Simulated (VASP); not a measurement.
Here is a VASP 6.6.1 calculation.

INCAR

```
ALGO = Normal
EDIFF = 1E-6
ENCUT = 500
GGA = PE
GGA_COMPAT = False
ISIF = 2
ISMEAR = 0
LASPH = True
LCHARG = False
LREAL = False
LWAVE = False
NBANDS = 14
NELM = 120
PREC = Accurate
SIGMA = 0.1
```

KPOINTS

```
k-points
0
Gamma
  9 9 6
```

File POSCAR:

```
BAu
1.0
    2.7968674000      0.0000000000      0.0000000000
   -1.3984337000      2.4221582200      0.0000000000
    0.0000000000      0.0000000000      3.6294685000
B Au
1 1
Direct
    0.0000000000      0.0000000000      0.0000000000
    0.3333333300      0.6666666700      0.5000000000
```

Potentials or basis: VASP PAW PBE potentials, release 64 (B, Au).

Launch:

```sh
$ cat potpaw_PBE.64/B/POTCAR potpaw_PBE.64/Au/POTCAR > POTCAR
$ mpirun -np 1 vasp_std > vasp.out
```

Task: Estimate the pressure.

Result: 8.0 GPa.

Task: Predict the band gap on the k mesh.

Result: Zero (bands 7 and 8 overlap by 2.08 eV).

Stress tensor (GPa, compression positive):
```
 18.69   0.00   0.00
  0.00  18.69   0.00
  0.00   0.00 -13.51
```

Caveat: the stress differs along the axes, from -14 to 19 GPa; spin-orbit coupling is left out, which moves the levels of the heavy elements.

The PBE single point behind this (2 atoms in its input) needed 18 s of wall time on one MPI rank of Intel Xeon 8481C. The host was shared, so the time is rough.
